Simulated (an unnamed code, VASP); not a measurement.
Two plane-wave programs on Eu3Te

```
CELL_PARAMETERS angstrom
5.12125 0.00000 0.00000
0.00000 5.12125 0.00000
0.00000 0.00000 5.12125
ATOMIC_POSITIONS crystal
Eu 0.50000 0.50000 0.00000
Eu 0.50000 0.00000 0.50000
Eu 0.00000 0.50000 0.50000
Te 0.00000 0.00000 0.00000
```

Alike in both runs: task single point; functional PBE; k mesh 5 × 5 × 5; occupations fermi-dirac, width 0.05 eV; collinear spin.

```csv
,VASP,unnamed code
version,VASP 6.6.1,unnamed code
potentials or method,"VASP PAW PBE potentials, release 64 (Eu, Te)",unnamed-code PAW
plane-wave cutoff (eV),690,420
valence electrons in the cell,57,67
```

The unnamed code gave:

| Item | Value |
| --- | --- |
| gap on the k mesh at the Fermi level (eV) | none |
| pressure (GPa) | -0.5 |
| net moment per atom (μB) | 5.66 |
| size of the moment on the site where the two differ most (μB) | 7.19 |

Task: What did VASP give for the same quantities?

Result: gap on the k mesh at the Fermi level (eV): none; pressure (GPa): -0.7; net moment per atom (μB): 5.62; size of the moment on the site where the two differ most (μB): 6.76.

Site moments also hang on the region over which each program counts them. A gap of «none» marks a metal or a gap that the smearing closes. VASP's potentials hold 57 valence electrons a cell and the unnamed code's 67, so a difference there can come from the potentials and not from the codes.

Spin-orbit coupling is off throughout. Noted on VASP's run: too few bands were computed for a metal, which touches its energy and stress.

Cost of the runs:

|  | VASP | unnamed code |
| --- | --- | --- |
| wall time | not given | 19 s |
| run on | 4 cores (one MPI rank each) | 2 threads |
| processor | Intel Xeon Platinum 8259CL (Skylake/Cascade Lake) | Intel Xeon at 2.5 GHz (Skylake/Cascade Lake) |
| launch command | `mpirun -np 4 vasp_std > vasp.out` | `dft run input.yaml --threads 2 --pin off --max-ram 5120MiB --backend cpu --events-out ev --progress --plain --runs-dir out` |

Each run was timed once on a shared host, so it is rough. A run may also have computed things that aren't shown. The unnamed code was a development build. These times show the scale of the cost.
